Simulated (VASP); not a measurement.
# BN (P6_3mc) in VASP: notebook

The runs below take BN through single point, with r2SCAN.

All numbers are computed with VASP 6.6.1; they aren't measurements. Logs are shortened: lines on timing, memory, paths and dates and some standing lists are left out, and cuts for length are marked.

## (1) The cell of the first run

The structure is hexagonal, space group P6_3mc (No. 186). The conventional cell has a = 2.594 Å, b = 2.594 Å, c = 4.295 Å, α = 90.00°, β = 90.00°, γ = 120.00°. B (site symmetry 3m) has 4 N at 1.59 to 1.61 Å within 2.1 Å. N (site symmetry 3m) has 4 B at 1.59 to 1.61 Å within 2.1 Å.

## (2) Single point, r2SCAN

POSCAR reads:

```
BN
1.0
    2.5938439328      0.0000000000      0.0000000000
   -1.2969219664      2.2463347352      0.0000000000
    0.0000000000      0.0000000000      4.2947755023
B N
2 2
Direct
    0.6666666667      0.3333333333      0.0000000000
    0.3333333333      0.6666666667      0.5000000000
    0.6666666667      0.3333333333      0.3750000000
    0.3333333333      0.6666666667      0.8750000000
```

INCAR.step1 reads:

```
SYSTEM = BN
  PREC = Accurate
  ENCUT = 660
  ISMEAR = 0
  SIGMA = 0.01
  LREAL = .FALSE.
  LASPH = .TRUE.
  NELM = 120
  NBANDS = 16
  GGA = PE
  ALGO = Normal
  EDIFF = 1E-5
  LWAVE = .TRUE.
  LCHARG = .FALSE.
  GGA_COMPAT = .FALSE.
```

INCAR.step2 reads:

```
SYSTEM = BN
  PREC = Accurate
  ENCUT = 660
  EDIFF = 1E-6
  ISMEAR = 0
  SIGMA = 0.01
  LREAL = .FALSE.
  LASPH = .TRUE.
  NELM = 120
  ALGO = Normal
  ISIF = 2
  LWAVE = .FALSE.
  LCHARG = .TRUE.
  METAGGA = R2SCAN
  LMIXTAU = .TRUE.
  LELF = .TRUE.
  LVHAR = .TRUE.
  NBANDS = 16
  ISTART = 1
  GGA_COMPAT = .FALSE.
```

KPOINTS reads:

```
regular mesh
0
G
  8 8 5
  0 0 0
```

Potentials or basis: VASP PAW PBE potentials, release 64 (B, N).

Run with:

```
> cat potpaw_PBE.64/B/POTCAR potpaw_PBE.64/N/POTCAR > POTCAR
> cp INCAR.step1 INCAR
> mpirun -np 1 vasp_std > vasp.out
> cp INCAR.step2 INCAR
> mpirun -np 1 vasp_std > vasp.out
```

OUTCAR:

```text
SYSTEM = BN
   PREC = Accurate
   ENCUT = 660
   EDIFF = 1E-6
   ISMEAR = 0
   LREAL = .FALSE.
   LASPH = .TRUE.
   NELM = 120
   ISIF = 2
   METAGGA = R2SCAN
   ISTART = 1

 ion  position               nearest neighbor table
   1  0.667  0.333  0.000-   4 1.59   4 1.59   4 1.59   3 1.61
   2  0.333  0.667  0.500-   3 1.59   3 1.59   3 1.59   4 1.61
   3  0.667  0.333  0.375-   2 1.59   2 1.59   2 1.59   1 1.61
   4  0.333  0.667  0.875-   1 1.59   1 1.59   1 1.59   2 1.61

  LATTYP: Found a hexagonal cell.
 ALAT       =     2.5938439328
 C/A-ratio  =     1.6557570978

  Lattice vectors:

 A1 = (   2.5938439328,   0.0000000000,   0.0000000000)
 A2 = (  -1.2969219664,   2.2463347352,   0.0000000000)
 A3 = (   0.0000000000,   0.0000000000,   4.2947755023)

Analysis of symmetry for initial positions (statically):
=====================================================================
 Subroutine PRICEL returns:
 Original cell was already a primitive cell.

 Routine SETGRP: Setting up the symmetry group for a
 hexagonal supercell.

 Subroutine GETGRP returns: Found 12 space group operations
 (whereof  6 operations were pure point group operations)
 out of a pool of 24 trial point group operations.

The static configuration has the point symmetry C_3v.
 The point group associated with its full space group is C_6v.

Analysis of symmetry for dynamics (positions and initial velocities):
=====================================================================
 Subroutine PRICEL returns:
 Original cell was already a primitive cell.

 Routine SETGRP: Setting up the symmetry group for a
 hexagonal supercell.

 Subroutine GETGRP returns: Found 12 space group operations
 (whereof  6 operations were pure point group operations)
 out of a pool of 24 trial point group operations.

The dynamic configuration has the point symmetry C_3v.
 The point group associated with its full space group is C_6v.

 Subroutine INISYM returns: Found 12 space group operations
 (whereof  6 operations are pure point group operations),
 and found     1 'primitive' translations

----------------------------------------------------------------------------------------

                                     Primitive cell

  volume of cell :      25.0241

  direct lattice vectors                    reciprocal lattice vectors
     2.593843933  0.000000000  0.000000000     0.385528207  0.222584814  0.000000000
    -1.296921966  2.246334735  0.000000000     0.000000000  0.445169629  0.000000000
     0.000000000  0.000000000  4.294775502     0.000000000  0.000000000  0.232841041

  length of vectors
[... 86 lines left out ...]
   EDIFF  = 0.1E-05   stopping-criterion for ELM
   LREAL  =      F    real-space projection
[... 7 lines left out ...]
   TEBEG  =    0.0;   TEEND  =   0.0 temperature during run
   PSTRESS=    0.0 pullay stress
   NELECT =      16.0000    total number of electrons
   NUPDOWN=      -1.0000    fix difference up-down
   EMIN   =  10.00;   EMAX   =-10.00  energy-range for DOS
   EFERMI =   0.00;   METHOD = LEGACY
   ISMEAR =     0;   SIGMA  =   0.01  broadening in eV -4-tet -1-fermi 0-gaus
   EFERMI_NEDOS =   21; number of points for ismear=-14 and -15
   IALGO  =     38    algorithm
   IMIX   =      4    mixing-type and parameters
     AMIX     =   0.40;   BMIX     =  1.00
     AMIX_MAG =   1.60;   BMIX_MAG =  1.00
  volume/ion in A,a.u.               =       6.26        42.22
  Fermi-wavevector in a.u.,A,eV,Ry     =   1.410355  2.665185 27.063380  1.989102
  Thomas-Fermi vector in A             =   2.532318
   LORBIT       =      0    0 simple, 1 ext, 2 COOP (PROOUT), +10 PAW based schemes
   METAGGA = R2SCAN    functional components
   LHFCALC =     F    Hartree Fock is set to
   AEXX    =    0.0000 exact exchange contribution
   IVDW    =     0    specifies the selected vdW correction
   LEPSILON=     F    determine dielectric tensor
   LRPA    =     F    only Hartree local field effects (RPA)
 non-spin polarized calculation
 Gauss-broadening in eV      SIGMA  =   0.01
  energy-cutoff  :      660.00
  volume of cell :       25.02
 maximum number of plane-waves:       989
 NGX is ok and might be reduce to    24

 number of electron      16.0000001 magnetization

 Free energy of the ion-electron system (eV)
  ---------------------------------------------------
  ext. energy  EPLUGINS =         0.00000000
  ---------------------------------------------------
  free energy    TOTEN  =       -38.18592043 eV

  energy without entropy =      -38.18592043  energy(sigma->0) =      -38.18592043

 E-fermi :   6.7548     XC(G=0): -13.3335

 val. band max:        6.6921147004   @ k =   0.0000   0.0000   0.0000
 cond. band min:      12.8090931093   @ k =   0.3750   0.2500   0.0000
 fundamental gap:      6.1169784089
 Fermi energy:         6.7548201784

 k-point     1 :       0.0000    0.0000    0.0000
  band No.  band energies     occupation
      1     -14.1061      2.00000
      2     -10.1537      2.00000
      3      -4.0631      2.00000
      4       4.6222      2.00000
      5       4.6222      2.00000
      6       6.4645      2.00000
[... 433 lines left out ...]
      3      -2.3402      2.00000
      4      -1.5388      2.00000
      5       2.0159      2.00000
      6       2.9013      2.00000
[... 8 lines left out ...]
     15      22.3079      0.00000
     16      23.5484      0.00000

 [... further k-points ...]

------------------------ aborting loop because EDIFF is reached ----------------------------------------

  FORCE on cell =-STRESS in cart. coord.  units (eV):
  Direction    XX          YY          ZZ          XY          YZ          ZX
  --------------------------------------------------------------------------------------
  -------------------------------------------------------------------------------------
  Total       -3.0480968     -3.0480968     -3.2090213      0.0000000      0.0000000      0.0000000
  in kB     -195.1553938   -195.1553931   -205.4586377      0.0000000      0.0000000      0.0000000
  external PRESSURE =    -198.5898082 kB  Pullay stress =       0.0000000 kB

 VOLUME and BASIS-vectors are now :
 -----------------------------------------------------------------------------
  energy-cutoff  :      660.00
  volume of cell :       25.02
      direct lattice vectors                 reciprocal lattice vectors
     2.593843933  0.000000000  0.000000000     0.385528207  0.222584814  0.000000000
    -1.296921966  2.246334735  0.000000000     0.000000000  0.445169629  0.000000000
     0.000000000  0.000000000  4.294775502     0.000000000  0.000000000  0.232841041

 POSITION                                       TOTAL-FORCE (eV/Angst)
 -----------------------------------------------------------------------------------
      1.29692      0.74878      0.00000         0.000000      0.000000     -0.009134
     -0.00000      1.49756      2.14739        -0.000000     -0.000000     -0.009134
      1.29692      0.74878      1.61054         0.000000     -0.000000      0.009134
     -0.00000      1.49756      3.75793        -0.000000      0.000000      0.009134
 -----------------------------------------------------------------------------------
    total drift:                               -0.000000     -0.000000      0.000729

  FREE ENERGIE OF THE ION-ELECTRON SYSTEM (eV)
  ---------------------------------------------------
  free  energy   TOTEN  =       -38.1859204302 eV

  energy  without entropy=      -38.1859204302  energy(sigma->0) =      -38.18592043
```

Run time: 45 s. Hardware: 1 thread of Intel Xeon (Emerald Rapids), shared host; peak memory 0.16 GiB.

What came out:

```yaml
Free_energy: -38.1859 eV
Pressure: -19.9 GPa
Largest_force: 0.009 eV/Å
Band_gap_on_the_k_mesh: 6.12 eV (least direct gap 8.66 eV)
```

Forces in eV/Å, atoms in the order of the input:
```
B    0.000  0.000 -0.009
B    0.000  0.000 -0.009
N    0.000  0.000  0.009
N    0.000  0.000  0.009
```

Caveat: the cell stands under tension; the PAW data sets were made with another functional, which shifts forces and pressure a little. A k mesh can miss the band edges.

## (3) Single point, r2SCAN

This run uses another cell than the first one, of 5.91 Å³/atom.

POSCAR reads:

```
BN
1.0
    2.5444253111      0.0000000000      0.0000000000
   -1.2722126555      2.2035369534      0.0000000000
    0.0000000000      0.0000000000      4.2129502686
B N
2 2
Direct
    0.6666666667      0.3333333333      0.0000000000
    0.3333333333      0.6666666667      0.5000000000
    0.6666666667      0.3333333333      0.3750000000
    0.3333333333      0.6666666667      0.8750000000
```

INCAR.step1 reads:

```
SYSTEM = BN
ALGO = Normal ; EDIFF = 1E-5
ENCUT = 660 ; GGA = PE
GGA_COMPAT = .FALSE. ; ISMEAR = 0
LASPH = .TRUE. ; LCHARG = .FALSE.
LREAL = .FALSE. ; LWAVE = .TRUE.
NBANDS = 16 ; NELM = 120
PREC = Accurate ; SIGMA = 0.01
```

INCAR.step2 reads:

```
SYSTEM = BN
ALGO = Normal ; EDIFF = 1E-6
ENCUT = 660 ; GGA_COMPAT = .FALSE.
ISIF = 2 ; ISMEAR = 0
ISTART = 1 ; LASPH = .TRUE.
LCHARG = .TRUE. ; LELF = .TRUE.
LMIXTAU = .TRUE. ; LREAL = .FALSE.
LVHAR = .TRUE. ; LWAVE = .FALSE.
METAGGA = R2SCAN ; NBANDS = 16
NELM = 120 ; PREC = Accurate
SIGMA = 0.01
```

KPOINTS reads:

```
k-points
0
G
  8 8 5
  0 0 0
```

Potentials or basis: VASP PAW PBE potentials, release 64 (B, N).

Run with:

```
> cat potpaw_PBE.64/B/POTCAR potpaw_PBE.64/N/POTCAR > POTCAR
> cp INCAR.step1 INCAR
> mpirun -np 1 vasp_std > vasp.out
> cp INCAR.step2 INCAR
> mpirun -np 1 vasp_std > vasp.out
```

Run time: 90 s. Hardware: 1 thread of Intel Xeon (Emerald Rapids), shared host; peak memory 0.15 GiB.

It converged, with:

- Free energy: -38.2724 eV
- Pressure: 0.6 GPa
- Largest force: 0.041 eV/Å
- Band gap on the k mesh: 6.07 eV (least direct gap 8.98 eV)

Forces on the atoms (eV/Å):
```
B    0.000  0.000  0.041
B    0.000  0.000  0.041
N    0.000  0.000 -0.041
N    0.000  0.000 -0.041
```

Stress tensor (GPa, compression positive):
```
 0.92  0.00  0.00
 0.00  0.92  0.00
 0.00  0.00 -0.14
```

Levels at points of the mesh, in eV from the valence-band top:
```csv
k point,band 6,band 7,band 8,band 9,band 10,band 11
"(0.00, 0.00, 0.00)",-0.25,0.00,0.00,9.09,9.09,9.26
"(0.50, 0.00, 0.00)",-5.18,-4.50,-2.20,7.31,8.61,11.41
```

Caveat: the PAW data sets were made with another functional, which shifts forces and pressure a little. A k mesh can miss the band edges.

## (4) Single point, r2SCAN

This run uses another cell than the first one, of 6.08 Å³/atom.

POSCAR reads:

```
BN
1.0
    2.5693722481      0.0000000000      0.0000000000
   -1.2846861240      2.2251416346      0.0000000000
    0.0000000000      0.0000000000      4.2542563366
B N
2 2
Direct
    0.6666666667      0.3333333333      0.0000000000
    0.3333333333      0.6666666667      0.5000000000
    0.6666666667      0.3333333333      0.3750000000
    0.3333333333      0.6666666667      0.8750000000
```

INCAR.step1 reads:

```
SYSTEM = BN
PREC = Accurate
ENCUT = 660
ISMEAR = 0
SIGMA = 0.01
LREAL = .False.
LASPH = .True.
NELM = 120
NBANDS = 16
GGA = PE
ALGO = Normal
EDIFF = 1E-5
LWAVE = .True.
LCHARG = .False.
GGA_COMPAT = .False.
```

INCAR.step2 reads:

```
SYSTEM = BN
PREC = Accurate
ENCUT = 660
EDIFF = 1E-6
ISMEAR = 0
SIGMA = 0.01
LREAL = .False.
LASPH = .True.
NELM = 120
ALGO = Normal
ISIF = 2
LWAVE = .False.
LCHARG = .False.
METAGGA = R2SCAN
LMIXTAU = .True.
NBANDS = 16
ISTART = 1
GGA_COMPAT = .False.
```

KPOINTS reads:

```
regular mesh
0
Gamma
  8 8 5
  0 0 0
```

Run with:

```
> cat potpaw_PBE.64/B/POTCAR potpaw_PBE.64/N/POTCAR > POTCAR
> cp INCAR.step1 INCAR
> mpirun -np 1 vasp_std > vasp.out
> cp INCAR.step2 INCAR
> mpirun -np 1 vasp_std > vasp.out
```

It took 49 s on 1 thread of Intel Xeon 8481C, shared host; peak memory 0.16 GiB.

Results (log left out):

```yaml
Free_energy: -38.2515 eV
Pressure: -10.3 GPa
Largest_force: 0.015 eV/Å
Band_gap_on_the_k_mesh: 6.10 eV (least direct gap 8.82 eV)
```

Forces in eV/Å, atoms in the order of the input:
```
B    0.000  0.000  0.015
B    0.000  0.000  0.015
N    0.000  0.000 -0.015
N    0.000  0.000 -0.015
```

Stress tensor (GPa, compression positive):
```
-10.00   0.00   0.00
  0.00 -10.00   0.00
  0.00   0.00 -11.05
```

Levels at points of the mesh, in eV from the valence-band top:
| k point | band 5 | band 6 | band 7 | band 8 | band 9 | band 10 | band 11 | band 12 |
| --- | --- | --- | --- | --- | --- | --- | --- | --- |
| (0.00, 0.00, 0.00) | -2.13 | -0.24 | 0.00 | 0.00 | 8.97 | 8.97 | 9.07 | 9.86 |
| (0.50, 0.00, 0.00) | -7.01 | -5.03 | -4.36 | -2.14 | 7.20 | 8.51 | 11.25 | 11.91 |

Caveat: the cell stands under tension; the PAW data sets were made with another functional, which shifts forces and pressure a little.

(Continued in part 2 of 2.)
